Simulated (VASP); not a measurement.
# TiSi in VASP: a series of runs

TiSi is run at these levels: PBEsol; tasks: single point.

Everything below comes from runs of VASP 6.6.1. Logs are shortened: lines on timing, memory, paths and dates and some standing lists are left out, and cuts for length are marked.

### 1 The cell of the first run

The typed cell holds 2 atoms: a = 4.086 Å, b = 2.635 Å, c = 2.635 Å, α = 94.97°, β = 90.00°, γ = 90.00°.

### 2 Single point, PBEsol

INCAR reads:

```
  PREC = Accurate
  ENCUT = 520
  EDIFF = 1E-7
  ISMEAR = 0
  SIGMA = 0.15
  LREAL = F
  LASPH = T
  NELM = 60
  ALGO = Normal
  ISIF = 2
  LWAVE = F
  LCHARG = F
  GGA = PS
  NBANDS = 15
```

KPOINTS reads:

```
Automatic mesh
0
Gamma
  18 24 24
```

POSCAR reads:

```
TiSi
1.0
    4.0860627571      0.0000000000      0.0000000000
    0.0000000000      1.9420565336      1.7804194723
    0.0000000000     -1.9420565336      1.7804194723
Ti Si
1 1
Direct
    0.0000000000      0.0507344298      0.0507344298
    0.5000000000      0.5507655702      0.5507655702
```

Potentials or basis: VASP PAW PBE potentials, release 64 (Ti_sv, Si).

Command:

```bash
> cat potpaw_PBE.64/Ti_sv/POTCAR potpaw_PBE.64/Si/POTCAR > POTCAR
> mpirun -np 1 vasp_std > vasp.out
```

OUTCAR:

```text
PREC = Accurate
   ENCUT = 520
   EDIFF = 1E-7
   ISMEAR = 0
   LREAL = F
   LASPH = T
   NELM = 60
   ISIF = 2
   GGA = PS

 ion  position               nearest neighbor table
   1  0.000  0.051  0.051-   2 2.71   2 2.71   2 2.71   2 2.71   2 2.82   2 2.82   2 2.82   2 2.82

   2  0.500  0.551  0.551-   1 2.71   1 2.71   1 2.71   1 2.71   1 2.82   1 2.82   1 2.82   1 2.82

  LATTYP: Found a base centered orthorhombic cell.
 ALAT       =     3.5608389446
 B/A-ratio  =     1.0907859433
 C/A-ratio  =     1.1475000191

  Lattice vectors:

 A1 = (   0.0000000000,   1.9420565336,   1.7804194723)
 A2 = (   0.0000000000,  -1.9420565336,   1.7804194723)
 A3 = (   4.0860627571,   0.0000000000,   0.0000000000)

Analysis of symmetry for initial positions (statically):
=====================================================================
 Subroutine PRICEL returns:
 Original cell was already a primitive cell.

 Routine SETGRP: Setting up the symmetry group for a
 base centered orthorhombic supercell.

 Subroutine GETGRP returns: Found  4 space group operations
 (whereof  4 operations were pure point group operations)
 out of a pool of  8 trial point group operations.

The static configuration has the point symmetry C_2v.

Analysis of symmetry for dynamics (positions and initial velocities):
=====================================================================
 Subroutine PRICEL returns:
 Original cell was already a primitive cell.

 Routine SETGRP: Setting up the symmetry group for a
 base centered orthorhombic supercell.

 Subroutine GETGRP returns: Found  4 space group operations
 (whereof  4 operations were pure point group operations)
 out of a pool of  8 trial point group operations.

The dynamic configuration has the point symmetry C_2v.

 Subroutine INISYM returns: Found  4 space group operations
 (whereof  4 operations are pure point group operations),
 and found     1 'primitive' translations

----------------------------------------------------------------------------------------

                                     Primitive cell

  volume of cell :      28.2566

  direct lattice vectors                    reciprocal lattice vectors
     4.086062757  0.000000000  0.000000000     0.244734371  0.000000000  0.000000000
     0.000000000  1.942056534  1.780419472     0.000000000  0.257459034  0.280832696
     0.000000000 -1.942056534  1.780419472     0.000000000 -0.257459034  0.280832696

  length of vectors
     4.086062757  2.634668305  2.634668305     0.244734371  0.380988395  0.380988395

  position of ions in fractional coordinates (direct lattice)
     0.000000000  0.050734430  0.050734430
     0.500000000  0.550765570  0.550765570

  ion indices of the primitive-cell ions
   primitive index   ion index
                 1           1
                 2           2

----------------------------------------------------------------------------------------

 KPOINTS: Automatic mesh

Automatic generation of k-mesh.
 Grid dimensions read from file:
 generate k-points for:   18   24   24

 Generating k-lattice:

  Cartesian coordinates                     Fractional coordinates (reciprocal lattice)
     0.013596354  0.000000000  0.000000000     0.055555556  0.000000000  0.000000000
     0.000000000  0.010727460  0.011701362     0.000000000  0.041666667 -0.000000000
     0.000000000 -0.010727460  0.011701362     0.000000000 -0.000000000  0.041666667

  Length of vectors
     0.013596354  0.015874516  0.015874516

  Shift w.r.t. Gamma in fractional coordinates (k-lattice)
     0.000000000  0.000000000  0.000000000

 Subroutine IBZKPT returns following result:
 ===========================================

 Found   1570 irreducible k-points:

 Following reciprocal coordinates:
            Coordinates               Weight
  0.000000  0.000000  0.000000      1.000000
  0.055556  0.000000  0.000000      2.000000
  0.111111  0.000000  0.000000      2.000000
  0.166667  0.000000  0.000000      2.000000
  0.222222  0.000000  0.000000      2.000000
  0.277778  0.000000  0.000000      2.000000
[... 16 lines left out ...]
  0.111111  0.083333  0.000000      8.000000
  0.166667  0.083333  0.000000      8.000000
 [... further k-points ...]
   k-points           NKPTS =   1570   k-points in BZ     NKDIM =   1570   number of bands    NBANDS=     15
   number of dos      NEDOS =    301   number of ions     NIONS =      2
   total plane-waves  NPLWV =  12000
   dimension x,y,z NGX =    30 NGY =   20 NGZ =   20
   dimension x,y,z NGXF=    60 NGYF=   40 NGZF=   40
   ions per type =               1   1
   NGX,Y,Z   is equivalent  to a cutoff of  12.21, 12.62, 12.62 a.u.
   NGXF,Y,Z  is equivalent  to a cutoff of  24.41, 25.24, 25.24 a.u.
 SYSTEM =  unknown system
   PREC   = accura    normal or accurate (medium, high low for compatibility)
   ISTART =      0    job   : 0-new  1-cont  2-samecut
   ICHARG =      2    charge: 1-file 2-atom 10-const
   ISPIN  =      1    spin polarized calculation?
   LNONCOLLINEAR =      F non collinear calculations
   LSORBIT =      F    spin-orbit coupling
   LASPH  =      T    aspherical Exc in radial PAW
   ENCUT  =  520.0 eV  38.22 Ry    6.18 a.u.   7.60  4.90  4.90*2*pi/ulx,y,z
   NELM   =     60;   NELMIN=  2; NELMDL= -5     # of ELM steps
   EDIFF  = 0.1E-06   stopping-criterion for ELM
   LREAL  =      F    real-space projection
   EDIFFG = 0.1E-05   stopping-criterion for IOM
   NSW    =      0    number of steps for IOM
   IBRION =     -1    ionic relax: 0-MD 1-quasi-New 2-CG
   NFREE  =      0    steps in history (QN), initial steepest desc. (CG)
   ISIF   =      2    stress and relaxation
   ISYM   =      2    0-nonsym 1-usesym 2-fastsym
   POTIM  = 0.5000    time-step for ionic-motion
   TEBEG  =    0.0;   TEEND  =   0.0 temperature during run
   PSTRESS=    0.0 pullay stress
   NELECT =      16.0000    total number of electrons
   NUPDOWN=      -1.0000    fix difference up-down
   EMIN   =  10.00;   EMAX   =-10.00  energy-range for DOS
   EFERMI =   0.00;   METHOD = LEGACY
   ISMEAR =     0;   SIGMA  =   0.15  broadening in eV -4-tet -1-fermi 0-gaus
   EFERMI_NEDOS =   21; number of points for ismear=-14 and -15
   IALGO  =     38    algorithm
   IMIX   =      4    mixing-type and parameters
     AMIX     =   0.40;   BMIX     =  1.00
     AMIX_MAG =   1.60;   BMIX_MAG =  1.00
  volume/ion in A,a.u.               =      14.13        95.34
  Fermi-wavevector in a.u.,A,eV,Ry     =   1.354384  2.559414 24.957921  1.834355
  Thomas-Fermi vector in A             =   2.481560
   LORBIT       =      0    0 simple, 1 ext, 2 COOP (PROOUT), +10 PAW based schemes
   GGA     = PS    functional components
   LHFCALC =     F    Hartree Fock is set to
   AEXX    =    0.0000 exact exchange contribution
   IVDW    =     0    specifies the selected vdW correction
   LEPSILON=     F    determine dielectric tensor
   LRPA    =     F    only Hartree local field effects (RPA)
 non-spin polarized calculation
 Gauss-broadening in eV      SIGMA  =   0.15
  energy-cutoff  :      520.00
  volume of cell :       28.26
 maximum number of plane-waves:       779
   NGX = 15   NGY =  9   NGZ =  9

 number of electron      15.9999998 magnetization

 Free energy of the ion-electron system (eV)
  ---------------------------------------------------
  ext. energy  EPLUGINS =         0.00000000
  ---------------------------------------------------
  free energy    TOTEN  =       -15.23304187 eV

  energy without entropy =      -15.22219867  energy(sigma->0) =      -15.22762027

 E-fermi :  10.6217     XC(G=0): -11.9910

 val. band max:       10.6207196818   @ k =   0.0000  -0.4167   0.2917
 cond. band min:      10.6226652028   @ k =   0.3889  -0.3333   0.2500
 fundamental gap:      0.0019455210
 Fermi energy:        10.6216939328

 k-point     1 :       0.0000    0.0000    0.0000
  band No.  band energies     occupation
      1     -45.8493      2.00000
      2     -22.3701      2.00000
      3     -21.7488      2.00000
      4     -21.6584      2.00000
      5      -1.7272      2.00000
      6       7.5654      2.00000
      7       7.6759      2.00000
      8       9.2129      2.00000
      9      12.7610      0.00000
     10      13.1235      0.00000
     11      14.2839      0.00000
     12      15.6851      0.00000
     13      17.1900      0.00000
     14      17.6793      0.00000
     15      18.7783      0.00000

 k-point     2 :       0.0556    0.0000    0.0000
  band No.  band energies     occupation
      1     -45.8493      2.00000
      2     -22.3709      2.00000
      3     -21.7488      2.00000
      4     -21.6584      2.00000
      5      -1.7036      2.00000
      6       7.0662      2.00000
      7       8.1402      2.00000
      8       9.2174      2.00000
      9      12.7387      0.00000
     10      13.1072      0.00000
     11      14.2850      0.00000
     12      15.7532      0.00000
     13      17.2457      0.00000
     14      17.7235      0.00000
     15      18.7427      0.00000

 k-point     3 :       0.1111    0.0000    0.0000
  band No.  band energies     occupation
      1     -45.8492      2.00000
      2     -22.3732      2.00000
      3     -21.7488      2.00000
      4     -21.6583      2.00000
      5      -1.6340      2.00000
      6       6.4974      2.00000
      7       8.6073      2.00000
      8       9.2307      2.00000
      9      12.6767      0.00000
     10      13.0613      0.00000
     11      14.2877      0.00000
     12      15.9521      0.00000
     13      17.4067      0.00000
     14      17.8520      0.00000
     15      18.6425      0.00000
[... 343 lines left out ...]
 k-point    23 :       0.1111    0.0833    0.0000
  band No.  band energies     occupation
      1     -45.8406      2.00000
      2     -22.3649      2.00000
      3     -21.7878      2.00000
      4     -21.6773      2.00000
      5      -1.4838      2.00000
      6       6.5907      2.00000
      7       8.6507      2.00000
      8       9.2963      2.00000
      9      12.6739      0.00000
     10      13.0272      0.00000
     11      14.1118      0.00000
     12      15.6765      0.00000
     13      16.1863      0.00000
     14      17.7768      0.00000
     15      20.0249      0.00000

 k-point    24 :       0.1667    0.0833    0.0000
  band No.  band energies     occupation
      1     -45.8405      2.00000
      2     -22.3683      2.00000
      3     -21.7877      2.00000
      4     -21.6772      2.00000
      5      -1.3753      2.00000
      6       6.0386      2.00000
      7       9.0471      2.00000
      8       9.3213      2.00000
      9      12.5337      0.00000
     10      12.9373      0.00000
     11      14.1200      0.00000
     12      15.9302      0.00000
     13      16.4665      0.00000
     14      17.9793      0.00000
     15      19.9468      0.00000

 [... further k-points ...]

------------------------ aborting loop because EDIFF is reached ----------------------------------------

  FORCE on cell =-STRESS in cart. coord.  units (eV):
  Direction    XX          YY          ZZ          XY          YZ          ZX
  --------------------------------------------------------------------------------------
  -------------------------------------------------------------------------------------
  Total       -2.0713808      0.8136758      0.4222255      0.0000000      0.0000000      0.0000000
  in kB     -117.4495327     46.1362967     23.9406438      0.0000000      0.0000000      0.0000000
  external PRESSURE =     -15.7908640 kB  Pullay stress =       0.0000000 kB

 VOLUME and BASIS-vectors are now :
 -----------------------------------------------------------------------------
  energy-cutoff  :      520.00
  volume of cell :       28.26
      direct lattice vectors                 reciprocal lattice vectors
     4.086062757  0.000000000  0.000000000     0.244734371  0.000000000  0.000000000
     0.000000000  1.942056534  1.780419472     0.000000000  0.257459034  0.280832696
     0.000000000 -1.942056534  1.780419472     0.000000000 -0.257459034  0.280832696

 POSITION                                       TOTAL-FORCE (eV/Angst)
 -----------------------------------------------------------------------------------
      0.00000      0.00000      0.18066         0.000000      0.000000      0.000518
      2.04303      0.00000      1.96119         0.000000      0.000000     -0.000518
 -----------------------------------------------------------------------------------
    total drift:                               -0.000000      0.000000      0.000086

  FREE ENERGIE OF THE ION-ELECTRON SYSTEM (eV)
  ---------------------------------------------------
  free  energy   TOTEN  =       -15.2330418695 eV

  energy  without entropy=      -15.2221986653  energy(sigma->0) =      -15.22762027
```

It took 18 min on 1 thread of Intel Xeon 8259CL, shared host; peak memory 0.67 GiB.

What came out:

| Item | Value |
| --- | --- |
| Free energy | -15.2330 eV |
| Pressure | -1.6 GPa |
| Band gap on the k mesh | zero (bands 8 and 9 overlap by 1.92 eV) |

Stress tensor (GPa, compression positive):
```
-11.74   0.00   0.00
  0.00   4.61   0.00
  0.00   0.00   2.39
```

Caveat: the stress differs along the axes, from -12 to 5 GPa; the PAW data sets were made with another functional, which shifts forces and pressure a little.

### 3 Single point, PBEsol

INCAR reads:

```
PREC = Accurate ; ENCUT = 520
EDIFF = 1E-6 ; ISMEAR = 0
SIGMA = 0.15 ; LREAL = False
LASPH = True ; NELM = 100
ALGO = Normal ; ISIF = 2
LWAVE = False ; LCHARG = False
GGA = PS ; NBANDS = 15
```

KPOINTS reads:

```
regular mesh
0
Gamma
  18 24 24
```

POSCAR reads:

```
TiSi
1.0
    3.4755262860      0.0000000000      0.0000000000
    0.0000000000      1.6518758846      2.4608845841
    0.0000000000     -1.6518758846      2.4608845841
Ti Si
1 1
Direct
    0.0000000000      0.0507344298      0.0507344298
    0.5000000000      0.5507655702      0.5507655702
```

Potentials or basis: VASP PAW PBE potentials, release 64 (Ti_sv, Si).

Command:

```bash
> cat potpaw_PBE.64/Ti_sv/POTCAR potpaw_PBE.64/Si/POTCAR > POTCAR
> mpirun -np 1 vasp_std > vasp.out
```

OUTCAR:

```text
PREC = Accurate
   ENCUT = 520
   EDIFF = 1E-6
   ISMEAR = 0
   LREAL = False
   LASPH = True
   NELM = 100
   ISIF = 2
   GGA = PS

 ion  position               nearest neighbor table
   1  0.000  0.051  0.051-   2 2.40   2 2.40   2 2.40   2 2.40   2 3.01   2 3.01   2 3.01   2 3.01

   2  0.500  0.551  0.551-   1 2.40   1 2.40   1 2.40   1 2.40   1 3.01   1 3.01   1 3.01   1 3.01

  LATTYP: Found a base centered orthorhombic cell.
 ALAT       =     3.3037517692
 B/A-ratio  =     1.4897515044
 C/A-ratio  =     1.0519937722

  Lattice vectors:

 A1 = (   0.0000000000,   1.6518758846,  -2.4608845841)
 A2 = (   0.0000000000,   1.6518758846,   2.4608845841)
 A3 = (   3.4755262860,   0.0000000000,   0.0000000000)

Analysis of symmetry for initial positions (statically):
=====================================================================
 Subroutine PRICEL returns:
 Original cell was already a primitive cell.

 Routine SETGRP: Setting up the symmetry group for a
 base centered orthorhombic supercell.

 Subroutine GETGRP returns: Found  4 space group operations
 (whereof  4 operations were pure point group operations)
 out of a pool of  8 trial point group operations.

[... 178 lines left out ...]
      7       9.9237      1.54156
      8      10.3423      0.00135
      9      11.3306      0.00000
     10      11.4170      0.00000
     11      12.7219      0.00000
     12      15.1630      0.00000
     13      16.1387      0.00000
     14      18.3467      0.00000
[... 401 lines left out ...]
      2     -22.5377      2.00000
      3     -22.3233      2.00000
      4     -22.2944      2.00000
      5      -0.7233      2.00000
      6       7.0901      2.00000
      7       9.8556      1.83356
      8      10.0281      0.80833
      9      11.2443      0.00000
     10      11.6900      0.00000
     11      12.5816      0.00000
     12      15.6911      0.00000
     13      16.3678      0.00000
     14      19.4697      0.00000
     15      20.2384      0.00000

 [... further k-points ...]

------------------------ aborting loop because EDIFF is reached ----------------------------------------

  FORCE on cell =-STRESS in cart. coord.  units (eV):
  Direction    XX          YY          ZZ          XY          YZ          ZX
  --------------------------------------------------------------------------------------
  -------------------------------------------------------------------------------------
  Total        4.2915192      4.7679394     -1.7106794      0.0000000      0.0000000      0.0000000
  in kB      243.3337833    270.3473275    -96.9973747      0.0000000      0.0000000      0.0000000
  external PRESSURE =     138.8945787 kB  Pullay stress =       0.0000000 kB

 VOLUME and BASIS-vectors are now :
 -----------------------------------------------------------------------------
  energy-cutoff  :      520.00
  volume of cell :       28.26
      direct lattice vectors                 reciprocal lattice vectors
     3.475526286  0.000000000  0.000000000     0.287726208  0.000000000  0.000000000
     0.000000000  1.651875885  2.460884584     0.000000000  0.302686179  0.203178972
     0.000000000 -1.651875885  2.460884584     0.000000000 -0.302686179  0.203178972

 POSITION                                       TOTAL-FORCE (eV/Angst)
 -----------------------------------------------------------------------------------
      0.00000      0.00000      0.24970         0.000000      0.000000      0.000012
      1.73776      0.00000      2.71074         0.000000      0.000000     -0.000012
 -----------------------------------------------------------------------------------
    total drift:                               -0.000000     -0.000000      0.000084

  FREE ENERGIE OF THE ION-ELECTRON SYSTEM (eV)
  ---------------------------------------------------
  free  energy   TOTEN  =       -14.8552972681 eV

  energy  without entropy=      -14.8400792906  energy(sigma->0) =      -14.84768828
```

OSZICAR:

```text
N       E                     dE             d eps       ncg     rms          rms(c)
DAV:   1     0.103253228476E+03    0.10325E+03   -0.70657E+03 47114   0.115E+03
DAV:   2    -0.910528932155E+01   -0.11236E+03   -0.10675E+03 48675   0.310E+02
DAV:   3    -0.164548678661E+02   -0.73496E+01   -0.72102E+01 77944   0.671E+01
DAV:   4    -0.166577291348E+02   -0.20286E+00   -0.20258E+00 50231   0.108E+01
DAV:   5    -0.166642971814E+02   -0.65680E-02   -0.65677E-02 68569   0.175E+00    0.135E+01
DAV:   6    -0.149779420393E+02    0.16864E+01   -0.55410E+00 56533   0.326E+01    0.395E+00
DAV:   7    -0.148695249876E+02    0.10842E+00   -0.61062E-01 54934   0.100E+01    0.320E+00
DAV:   8    -0.148600086112E+02    0.95164E-02   -0.11822E-01 60106   0.389E+00    0.914E-01
DAV:   9    -0.148548028199E+02    0.52058E-02   -0.22347E-02 55452   0.210E+00    0.289E-01
DAV:  10    -0.148553195569E+02   -0.51674E-03   -0.15946E-03 52938   0.412E-01    0.383E-02
DAV:  11    -0.148553045871E+02    0.14970E-04   -0.25816E-04 57122   0.168E-01    0.565E-02
DAV:  12    -0.148552978598E+02    0.67273E-05   -0.30821E-05 54408   0.702E-02    0.693E-03
DAV:  13    -0.148552972681E+02    0.59176E-06   -0.94704E-07 40136   0.100E-02
   1 F= -.14855297E+02 E0= -.14847688E+02  d E =-.152180E-01
```

It took 16 min on 1 thread of Intel Xeon 8259CL, shared host; peak memory 0.68 GiB.

Results:

```
Free energy            : -14.8553 eV
Pressure               : 13.9 GPa
Band gap on the k mesh : zero (bands 8 and 9 overlap by 1.41 eV)
```

Stress tensor (GPa, compression positive):
```
24.33  0.00  0.00
 0.00 27.03  0.00
 0.00  0.00 -9.70
```

Caveat: the stress differs along the axes, from -10 to 27 GPa; the PAW data sets were made with another functional, which shifts forces and pressure a little.
